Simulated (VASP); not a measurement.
# BaTlBr3 in VASP: further runs

Runs on BaTlBr3. Level: HSE06. Tasks: single point.

Program: VASP 6.6.1. These are calculated values, not measurements. Logs are shortened: lines on timing, memory, paths and dates and some standing lists are left out, and cuts for length are marked.

### 1 The cell of the first run

The structure is orthorhombic, space group Cmmm (No. 65). Conventional cell: a = 8.766 Å, b = 8.854 Å, c = 6.229 Å, α = 90.00°, β = 90.00°, γ = 90.00°. Tl (site symmetry mmm) has 12 Br at 4.38 to 4.43 Å and 8 Ba at 5.38 to 5.41 Å within 5.7 Å. Within 4.1 Å of Ba (site symmetry mmm) lie 6 Br at 3.11 Å. Br (site symmetry mmm) has 2 Ba at 3.11 Å within 4.1 Å. Within 4.1 Å of Br (site symmetry 2/m) lie 2 Ba at 3.11 Å.

### 2 Single point, HSE06 (shear xy strain +1.0%)

Contents of POSCAR:

```
BaTlBr3
1.0
    6.2293863489      0.0311469317      0.0000000000
    0.0311469317      6.2293863489      0.0000000000
    0.0000000000      0.0000000000      6.2293863489
Tl Ba Br
1 1 3
Direct
    0.0000000000      0.0000000000      0.0000000000
    0.5000000000      0.5000000000      0.5000000000
    0.5000000000      0.5000000000      0.0000000000
    0.5000000000      0.0000000000      0.5000000000
    0.0000000000      0.5000000000      0.5000000000
```

Contents of INCAR.step1:

```
PREC = Accurate
ENCUT = 520
EDIFF = 1E-5
ISMEAR = 0
SIGMA = 0.01
LREAL = F
LASPH = T
NELM = 60
ALGO = Normal
ISIF = 2
LWAVE = T
LCHARG = F
NBANDS = 30
GGA = PE
```

Contents of INCAR.step2:

```
PREC = Accurate
ENCUT = 520
EDIFF = 1E-6
ISMEAR = 0
SIGMA = 0.01
LREAL = F
LASPH = T
NELM = 60
ALGO = Normal
ISIF = 2
LWAVE = F
LCHARG = F
GGA = PE
LHFCALC = T
HFSCREEN = 0.2079
PRECFOCK = Fast
NBANDS = 30
ISTART = 1
```

Contents of KPOINTS:

```
regular mesh
0
Gamma
  2 2 2
```

Potentials or basis: VASP PAW PBE potentials, release 64 (Tl_d, Ba_sv, Br).

The run is started by

```sh
> cat potpaw_PBE.64/Tl_d/POTCAR potpaw_PBE.64/Ba_sv/POTCAR potpaw_PBE.64/Br/POTCAR > POTCAR
> cp INCAR.step1 INCAR
> mpirun -np 1 vasp_std > vasp.out
> cp INCAR.step2 INCAR
> mpirun -np 1 vasp_std > vasp.out
```

OUTCAR:

```text
PREC = Accurate
   ENCUT = 520
   EDIFF = 1E-6
   ISMEAR = 0
   LREAL = F
   LASPH = T
   NELM = 60
   ISIF = 2
   GGA = PE
   LHFCALC = T
   HFSCREEN = 0.2079
   PRECFOCK = Fast
   ISTART = 1

 ion  position               nearest neighbor table
   1  0.000  0.000  0.000-
   2  0.500  0.500  0.500-   3 3.11   3 3.11   5 3.11   4 3.11   4 3.11   5 3.11
   3  0.500  0.500  0.000-   2 3.11   2 3.11
   4  0.500  0.000  0.500-   2 3.11   2 3.11
   5  0.000  0.500  0.500-   2 3.11   2 3.11

  LATTYP: Found a base centered orthorhombic cell.
 ALAT       =     8.7656342466
 B/A-ratio  =     1.0100502512
 C/A-ratio  =     0.7106600816

  Lattice vectors:

 A1 = (  -0.0311469317,  -6.2293863489,   0.0000000000)
 A2 = (   6.2293863489,   0.0311469317,   0.0000000000)
 A3 = (   0.0000000000,   0.0000000000,   6.2293863489)

Analysis of symmetry for initial positions (statically):
=====================================================================
 Subroutine PRICEL returns:
 Original cell was already a primitive cell.

 Routine SETGRP: Setting up the symmetry group for a
 base centered orthorhombic supercell.

 Subroutine GETGRP returns: Found  8 space group operations
 (whereof  8 operations were pure point group operations)
 out of a pool of  8 trial point group operations.

The static configuration has the point symmetry D_2h.

Analysis of symmetry for dynamics (positions and initial velocities):
=====================================================================
 Subroutine PRICEL returns:
 Original cell was already a primitive cell.

 Routine SETGRP: Setting up the symmetry group for a
 base centered orthorhombic supercell.

 Subroutine GETGRP returns: Found  8 space group operations
 (whereof  8 operations were pure point group operations)
 out of a pool of  8 trial point group operations.

The dynamic configuration has the point symmetry D_2h.

 Subroutine INISYM returns: Found  8 space group operations
 (whereof  8 operations are pure point group operations),
[... 83 lines left out ...]
   EDIFF  = 0.1E-05   stopping-criterion for ELM
   LREAL  =      F    real-space projection
   EDIFFG = 0.1E-04   stopping-criterion for IOM
   NSW    =      0    number of steps for IOM
   IBRION =     -1    ionic relax: 0-MD 1-quasi-New 2-CG
   NFREE  =      0    steps in history (QN), initial steepest desc. (CG)
   ISIF   =      2    stress and relaxation
   ISYM   =      3    0-nonsym 1-usesym 2-fastsym
   POTIM  = 0.5000    time-step for ionic-motion
   TEBEG  =    0.0;   TEEND  =   0.0 temperature during run
   PSTRESS=    0.0 pullay stress
   NELECT =      44.0000    total number of electrons
   NUPDOWN=      -1.0000    fix difference up-down
   EMIN   =  10.00;   EMAX   =-10.00  energy-range for DOS
   EFERMI =   0.00;   METHOD = LEGACY
   ISMEAR =     0;   SIGMA  =   0.01  broadening in eV -4-tet -1-fermi 0-gaus
   EFERMI_NEDOS =   21; number of points for ismear=-14 and -15
   IALGO  =     38    algorithm
   IMIX   =      1    mixing-type and parameters
     AMIX     =   0.40;   BMIX     =  1.00
     AMIX_MAG =   1.60;   BMIX_MAG =  1.00
  volume/ion in A,a.u.               =      48.35       326.25
  Fermi-wavevector in a.u.,A,eV,Ry     =   0.927792  1.753273 11.711874  0.860798
  Thomas-Fermi vector in A             =   2.053900
   LORBIT       =      0    0 simple, 1 ext, 2 COOP (PROOUT), +10 PAW based schemes
   GGA     = PE    functional components
   LHFCALC =     T    Hartree Fock is set to
   PRECFOCK=fast      Normal, Fast or Accurate (Low or Medium for compatibility)
   ENCUT4O =  -1.0   cutoff for four orbital integrals eV
   NKREDX  =     1    reduce k-point grid by
   NKREDY  =     1    reduce k-point grid by
   NKREDZ  =     1    reduce k-point grid by
   AEXX    =    0.2500 exact exchange contribution
   HFSCREEN=    0.2079 screening length (either q_TF or 0.3 A-1)
   HFSCREENC=   0.2079 screening length for correlation (either q_TF or 0.3 A-1)
   ENCUTFOCK=  -1.0 apply spherical cutoff to Coloumb kernel
   IVDW    =     0    specifies the selected vdW correction
   LEPSILON=     F    determine dielectric tensor
   LRPA    =     F    only Hartree local field effects (RPA)
 non-spin polarized calculation
 Gauss-broadening in eV      SIGMA  =   0.01
  energy-cutoff  :      520.00
  volume of cell :      241.73
 maximum number of plane-waves:      6543
 NGX is ok and might be reduce to    48

 number of electron      44.0000001 magnetization

 Free energy of the ion-electron system (eV)
  ---------------------------------------------------
  ext. energy  EPLUGINS =         0.00000000
  ---------------------------------------------------
  free energy    TOTEN  =       -19.25935554 eV

  energy without entropy =      -19.25935554  energy(sigma->0) =      -19.25935554

 E-fermi :  -2.0172     XC(G=0):  -5.7812

 val. band max:       -2.1445743465   @ k =   0.5000   0.5000   0.5000
 cond. band min:       1.9005250148   @ k =   0.0000   0.0000   0.5000
 fundamental gap:      4.0450993613
 Fermi energy:        -2.0172383092

 k-point     1 :       0.0000    0.0000    0.0000
  band No.  band energies     occupation
      1     -29.0657      2.00000
      2     -15.6884      2.00000
      3     -15.6028      2.00000
      4     -15.6023      2.00000
      5     -13.8941      2.00000
      6     -13.8936      2.00000
[... 187 lines left out ...]
     29       6.3778      0.00000
     30       6.3895      0.00000

------------------------ aborting loop because EDIFF is reached ----------------------------------------

  FORCE on cell =-STRESS in cart. coord.  units (eV):
  Direction    XX          YY          ZZ          XY          YZ          ZX
  --------------------------------------------------------------------------------------
  -------------------------------------------------------------------------------------
  Total        0.9999607      0.9999607      1.0013859     -0.0182227      0.0000000      0.0000000
  in kB        6.6277876      6.6277876      6.6372335     -0.1207806      0.0000000      0.0000000
  external PRESSURE =       6.6309363 kB  Pullay stress =       0.0000000 kB

 VOLUME and BASIS-vectors are now :
 -----------------------------------------------------------------------------
  energy-cutoff  :      520.00
  volume of cell :      241.73
      direct lattice vectors                 reciprocal lattice vectors
     6.229386349  0.031146932  0.000000000     0.160533469 -0.000802667  0.000000000
     0.031146932  6.229386349  0.000000000    -0.000802667  0.160533469  0.000000000
     0.000000000  0.000000000  6.229386349     0.000000000  0.000000000  0.160529456

 POSITION                                       TOTAL-FORCE (eV/Angst)
 -----------------------------------------------------------------------------------
      0.00000      0.00000      0.00000        -0.000000      0.000000      0.000000
      3.13027      3.13027      3.11469        -0.000000      0.000000      0.000000
      3.13027      3.13027      0.00000         0.000000      0.000000      0.000000
      3.11469      0.01557      3.11469        -0.000000      0.000000      0.000000
      0.01557      3.11469      3.11469         0.000000      0.000000      0.000000
 -----------------------------------------------------------------------------------
    total drift:                                0.000002     -0.000001      0.000000

  FREE ENERGIE OF THE ION-ELECTRON SYSTEM (eV)
  ---------------------------------------------------
  free  energy   TOTEN  =       -19.2593555372 eV

  energy  without entropy=      -19.2593555372  energy(sigma->0) =      -19.25935554
```

OUTCAR.step1:

```text
PREC = Accurate
   ENCUT = 520
   EDIFF = 1E-5
   ISMEAR = 0
   LREAL = F
[... 412 lines left out ...]
      3.13027      3.13027      3.11469        -0.000000      0.000000      0.000000
      3.13027      3.13027      0.00000         0.000000     -0.000000      0.000000
      3.11469      0.01557      3.11469        -0.000000     -0.000000      0.000000
      0.01557      3.11469      3.11469        -0.000000     -0.000000      0.000000
 -----------------------------------------------------------------------------------
    total drift:                                0.000000     -0.000000     -0.000000

  FREE ENERGIE OF THE ION-ELECTRON SYSTEM (eV)
  ---------------------------------------------------
  free  energy   TOTEN  =       -16.4094865500 eV

  energy  without entropy=      -16.4094865500  energy(sigma->0) =      -16.40948655
```

OSZICAR.step1:

```text
N       E                     dE             d eps       ncg     rms          rms(c)
DAV:   1     0.306529973118E+03    0.30653E+03   -0.18587E+04   360   0.121E+03
DAV:   2     0.948432267943E+01   -0.29705E+03   -0.28676E+03   526   0.236E+02
DAV:   3    -0.174084040762E+02   -0.26893E+02   -0.26740E+02   434   0.714E+01
DAV:   4    -0.179400624288E+02   -0.53166E+00   -0.53035E+00   516   0.102E+01
DAV:   5    -0.179490033159E+02   -0.89409E-02   -0.89399E-02   426   0.116E+00    0.497E+00
DAV:   6    -0.169015253547E+02    0.10475E+01   -0.13145E+00   430   0.388E+00    0.320E+00
DAV:   7    -0.164693034323E+02    0.43222E+00   -0.11305E+00   402   0.330E+00    0.128E+00
DAV:   8    -0.164109507798E+02    0.58353E-01   -0.16688E-01   402   0.178E+00    0.357E-01
DAV:   9    -0.164083001774E+02    0.26506E-02   -0.36319E-02   450   0.711E-01    0.241E-01
DAV:  10    -0.164093288972E+02   -0.10287E-02   -0.42822E-03   418   0.262E-01    0.719E-02
DAV:  11    -0.164094443943E+02   -0.11550E-03   -0.11716E-03   414   0.142E-01    0.218E-02
DAV:  12    -0.164094749791E+02   -0.30585E-04   -0.64131E-05   398   0.337E-02    0.122E-02
DAV:  13    -0.164094854061E+02   -0.10427E-04   -0.11400E-05   322   0.183E-02    0.354E-03
DAV:  14    -0.164094865500E+02   -0.11439E-05   -0.15154E-06   270   0.713E-03
   1 F= -.16409487E+02 E0= -.16409487E+02  d E =-.143403E-78
```

Wall time 4.4 min (1 thread of AMD EPYC 9R45 (Zen 5), shared host); peak memory 0.44 GiB.

Results:

- Free energy: -19.2594 eV
- Pressure: 0.7 GPa
- Band gap on the k mesh: 4.05 eV (least direct gap 4.23 eV)

Levels at points of the mesh, in eV from the valence-band top:
```csv
k point,band 19,band 20,band 21,band 22,band 23,band 24,band 25,band 26
"(0.00, 0.00, 0.00)",-0.38,-0.17,-0.16,-0.16,5.17,5.18,5.19,6.24
"(0.50, 0.00, 0.00)",-0.49,-0.45,-0.20,-0.20,4.05,4.88,4.88,6.35
"(0.50, 0.50, 0.00)",-0.62,-0.61,-0.36,0.00,4.58,4.61,4.63,7.40
"(0.00, 0.00, 0.50)",-0.49,-0.45,-0.21,-0.19,4.05,4.87,4.89,6.35
"(0.50, 0.00, 0.50)",-0.62,-0.62,-0.36,0.00,4.59,4.59,4.63,7.41
"(0.50, 0.50, 0.50)",-1.29,0.00,0.00,0.00,5.04,5.05,5.06,8.07
```

Caveat: the k points lie up to 0.50 Å⁻¹ apart; the cell differs from its parent crystal (shear xy strain +1.0%); the PAW data sets were made with another functional, which shifts forces and pressure a little; spin-orbit coupling is left out, which moves the levels of the heavy elements. A k mesh can miss the band edges.

### 3 Single point, HSE06 (uniaxial z strain +1.0%)

POSCAR: that of step 2 with these lines changed.

```diff
@@ -2,5 +2,5 @@
 1.0
-    6.2293863489      0.0311469317      0.0000000000
-    0.0311469317      6.2293863489      0.0000000000
-    0.0000000000      0.0000000000      6.2293863489
+    6.2293863489      0.0000000000      0.0000000000
+    0.0000000000      6.2293863489      0.0000000000
+    0.0000000000      0.0000000000      6.2916802123
 Tl Ba Br
```

Contents of INCAR.step1:

```
ALGO = Normal
EDIFF = 1E-5
ENCUT = 520
GGA = PE
ISIF = 2
ISMEAR = 0
LASPH = True
LCHARG = False
LREAL = False
LWAVE = True
NBANDS = 30
NELM = 80
PREC = Accurate
SIGMA = 0.01
```

Contents of INCAR.step2:

```
ALGO = Normal
EDIFF = 1E-6
ENCUT = 520
GGA = PE
HFSCREEN = 0.2079
ISIF = 2
ISMEAR = 0
ISTART = 1
LASPH = True
LCHARG = False
LHFCALC = True
LREAL = False
LWAVE = False
NBANDS = 30
NELM = 80
PREC = Accurate
PRECFOCK = Fast
SIGMA = 0.01
```

Contents of KPOINTS:

```
k-points
0
Gamma
  2 2 2
```

Potentials or basis: VASP PAW PBE potentials, release 64 (Tl_d, Ba_sv, Br).

The run is started by

```sh
> cat potpaw_PBE.64/Tl_d/POTCAR potpaw_PBE.64/Ba_sv/POTCAR potpaw_PBE.64/Br/POTCAR > POTCAR
> cp INCAR.step1 INCAR
> mpirun -np 1 vasp_std > vasp.out
> cp INCAR.step2 INCAR
> mpirun -np 1 vasp_std > vasp.out
```

Wall time 4.3 min (1 thread of AMD EPYC 9R45 (Zen 5), shared host); peak memory 0.44 GiB.

Results (log left out):

- Free energy: -19.2663 eV
- Pressure: 0.5 GPa
- Band gap on the k mesh: 4.03 eV (least direct gap 4.23 eV)

Stress tensor (GPa, compression positive):
```
0.62 0.00 0.00
0.00 0.62 0.00
0.00 0.00 0.23
```

Levels at points of the mesh, in eV from the valence-band top:
```tsv
k point	band 18	band 19	band 20	band 21	band 22	band 23	band 24	band 25	band 26	band 27
(0.00, 0.00, 0.00)	-0.38	-0.38	-0.18	-0.17	-0.17	5.13	5.15	5.15	6.24	6.24
(0.50, 0.00, 0.00)	-0.62	-0.48	-0.44	-0.22	-0.20	4.03	4.84	4.86	6.35	7.52
(0.50, 0.50, 0.00)	-0.62	-0.61	-0.61	-0.39	0.00	4.58	4.58	4.60	7.41	7.41
(0.00, 0.00, 0.50)	-0.63	-0.50	-0.45	-0.20	-0.20	4.04	4.87	4.87	6.34	7.47
(0.50, 0.00, 0.50)	-0.62	-0.62	-0.59	-0.36	-0.01	4.56	4.57	4.61	7.35	7.39
(0.50, 0.50, 0.50)	-1.26	-1.26	-0.01	-0.01	0.00	5.01	5.01	5.01	8.04	8.04
```

Caveat: the k points lie up to 0.50 Å⁻¹ apart; the cell differs from its parent crystal (uniaxial z strain +1.0%); the PAW data sets were made with another functional, which shifts forces and pressure a little; spin-orbit coupling is left out, which moves the levels of the heavy elements. A k mesh can miss the band edges.
